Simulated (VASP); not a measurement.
A run of VASP 6.6.1 is set up as follows.

File INCAR:

```
SYSTEM = Si12HO24
PREC     = Accurate       ! precision mode
ENCUT    = 520            ! plane-wave cutoff, eV
EDIFF    = 1E-6           ! SCF threshold, eV
ISMEAR   = -1             ! smearing method
SIGMA    = 0.01           ! smearing width, eV
LREAL    = Auto         
LASPH    = .True.         ! aspherical terms in the spheres
NELM     = 120            ! most SCF steps
ALGO     = Normal         ! electronic algorithm
ISIF     = 2              ! what is computed and relaxed
LWAVE    = .False.        ! write WAVECAR
LCHARG   = .False.        ! write CHGCAR
GGA      = PE             ! functional
NBANDS   = 120            ! bands
NELECT   = 194.0        
GGA_COMPAT= .False.
```

The input KPOINTS:

```
regular mesh
0
Gamma
  1 1 1
  0 0 0
```

File POSCAR:

```
Si12HO24
1.0
   -2.5104095100      4.3481568300      5.5092742100
    5.0208190300      0.0000000000      5.5092742100
    5.0208190300      8.6963136500      0.0000000000
Si O H
12 24 1
Direct
    0.4529719666      0.8902742040      0.0301579002
    0.9119785094      0.4227004770      0.2814698946
    0.0261668120     -0.0074662916      0.2506787369
    0.4870605053      0.4873364378      0.0063432481
    0.0943875876      0.5728689964      0.4508919719
    0.6037635107      0.0659391424      0.2121859304
    0.4178072253      0.9277704090      0.5449548872
    0.8941388532      0.4330128078      0.7824402860
    0.0077119371      0.0016576777      0.7653997629
    0.5037418659      0.4980928351      0.5058823100
    0.0901671265      0.5734912213      0.9495346418
    0.5965129315      0.0750566780      0.7145888841
    0.0612771738      0.4794951265      0.3389222490
    0.5437781876      0.9399570705      0.1416092339
    0.0679960813      0.8076562591      0.3919569919
    0.5722468536      0.2967589858      0.1251892832
    0.2093281245     -0.0019286181      0.1122784064
    0.6846565900      0.5086480772      0.3597058158
    0.3143883813      0.4744376654      0.4730897063
    0.8311883220      0.9781100601      0.2183268569
    0.3908916369      0.6723717834      0.0766518540
    0.9602180033      0.1872891347      0.3136735820
    0.4617106186      0.0553537000      0.3774546745
    0.9372239485      0.5249357777      0.1082876200
    0.0405782580      0.5015898318      0.8332497809
    0.5674421897      0.9503428581      0.6204022065
    0.0737178911      0.8089679882      0.8909240062
    0.5700170718      0.3086184187      0.6316302272
    0.1917391464      0.0186649952      0.6211075930
    0.6651254920      0.5134876176      0.8564009925
    0.3108712894      0.4548626896      0.9608061187
    0.8260817346      0.9916275160      0.7168495344
    0.4473056263      0.6963931860      0.5596351320
    0.9455008798      0.1946989372      0.8261878485
    0.4341299971      0.0604066446      0.8694070733
    0.9321760421      0.5202640587      0.6060102812
    0.6621272929     -0.2072759480      0.9573652375
```

Potentials or basis: VASP PAW PBE potentials, release 64 (Si, O, H).

Command:

```console
$ cat potpaw_PBE.64/Si/POTCAR potpaw_PBE.64/O/POTCAR potpaw_PBE.64/H/POTCAR > POTCAR
$ mpirun -np 1 vasp_gam > vasp.out
```

Question: Estimate the largest force.

Answer: 0.056 eV/Å.

Forces in eV/Å, atoms in the order of the input:
```
Si   0.026  0.015  0.006
Si   0.020 -0.005  0.002
Si   0.036  0.034 -0.010
Si  -0.032 -0.010 -0.027
Si  -0.018  0.016 -0.017
Si   0.005  0.012  0.004
Si   0.006  0.007 -0.023
Si   0.001 -0.013 -0.001
Si   0.005  0.010  0.010
Si   0.008  0.000  0.006
Si  -0.007 -0.012 -0.002
Si  -0.030 -0.020  0.033
O    0.000 -0.004 -0.012
O   -0.016 -0.026 -0.012
O    0.002 -0.026  0.009
O   -0.004 -0.017  0.001
O   -0.050 -0.003  0.025
O   -0.002  0.024 -0.008
O    0.014  0.000  0.007
O    0.019 -0.007 -0.003
O    0.018  0.010 -0.004
O   -0.012 -0.015 -0.005
O   -0.023 -0.009  0.017
O   -0.010  0.008  0.001
O    0.009 -0.004  0.000
O    0.013 -0.001 -0.004
O    0.000 -0.016 -0.006
O   -0.008  0.007 -0.016
O   -0.003  0.012 -0.003
O    0.014  0.020 -0.015
O   -0.001  0.027  0.028
O    0.009  0.008  0.005
O    0.000 -0.020  0.014
O   -0.011 -0.013 -0.004
O    0.026  0.010 -0.012
O   -0.012  0.005  0.012
H    0.008 -0.005  0.005
```

Caveat: the k points lie up to 0.92 Å⁻¹ apart, too coarse for converged energies, forces and pressures; the cell carries a net charge on a neutralising background, which shifts energy and pressure.

The PBE single point behind this (37 atoms in its input) needed 2.7 min on one MPI rank of Intel Xeon 8481C. The host was shared with other jobs, which can slow a run.
